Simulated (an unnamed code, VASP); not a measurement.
**One calculation of W, two programs**

```xyz
2
Lattice="2.7729 0.0000 0.0000 -1.3864 2.4014 0.0000 0.0000 0.0000 4.9210" Properties=species:S:1:pos:R:3 pbc="T T T"
W     0.0000    1.6009    1.2302
W     1.3864    0.8005    3.6907
```

Alike in both runs: task single point; functional LDA; k mesh 15 × 15 × 8; occupations fermi-dirac, width 0.1 eV; no spin polarisation.

|  | VASP | unnamed code |
| --- | --- | --- |
| version | VASP 6.6.1 | unnamed code |
| potentials or method | VASP PAW LDA potentials, release 64 (W_sv), cutoff 520 eV | plane waves (420 eV) with PAW, scalar-relativistic |
| valence electrons in the cell | 28 | 28 |

```tsv
	VASP	unnamed code	unnamed code less VASP
pressure (GPa)	-9.9	-11.4	-1.48
traceless stress, the component that is largest in VASP (GPa)	0.83	1.14	+0.310
```

LDA's correlation is that of Perdew and Zunger in VASP and of Perdew and Wang (1992) in the unnamed code.

Spin-orbit coupling is off throughout.
